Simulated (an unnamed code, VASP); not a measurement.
Two plane-wave programs on Cs3C

```
Cs C
1.0
     3.51400    2.02881    6.48894
    -3.51400    2.02881    6.48894
     0.00000   -4.05762    6.48894
Cs C
3 1
Cartesian
  0.0000 2.0288 6.4889
  -1.7570 -1.0144 6.4889
  1.7570 -1.0144 6.4889
  0.0000 0.0000 0.0000
```

Alike in both runs: task relaxation of cell and atoms; functional PBE; k mesh 3 × 3 × 3; occupations gaussian, width 0.1 eV; collinear spin.

```csv
,VASP,unnamed code
version,VASP 6.6.1,unnamed code
potentials or method,"VASP PAW PBE potentials, release 64 (Cs_sv, C), cutoff 600 eV","scalar-relativistic, plane waves, PAW"
valence electrons in the cell,31,31
```

|  | VASP | unnamed code | unnamed code less VASP |
| --- | --- | --- | --- |
| gap on the k mesh at the Fermi level, each at its own relaxed structure (eV) | none | none | - |
| net moment per atom (μB) | 0.67 | 0.64 | -0.025 |
| size of the moment on the site where the two differ most (μB) | 0.94 | 1.95 | +1.010 |
| relaxed volume (Å³/atom) | 57.94 | 52.41 | -5.529 |
| relaxed length of the cell vector where the two differ most in proportion (Å) | 6.142 | 5.942 | -0.2004 |

Site moments also hang on the region over which each program counts them. A gap of «none» marks a metal or a gap that the smearing closes.

The k mesh is coarse, so the values compare programs but aren't converged. Neither program's run includes spin-orbit coupling. Noted on VASP's run: the volume moved by over 15 %.

Run times:

- unnamed code: 134 s of wall time on 1 thread of an Intel Xeon at 2.7 GHz, started by `dft run input.yaml --threads 1 --pin off --max-ram 2560MiB --backend cpu --events-out ev --progress --plain --runs-dir out`.

Each run was timed once on a shared host, so it is rough. The unnamed code's time covers its whole relaxation, of 12 steps. The unnamed code was a development build. These times show the scale of the cost.
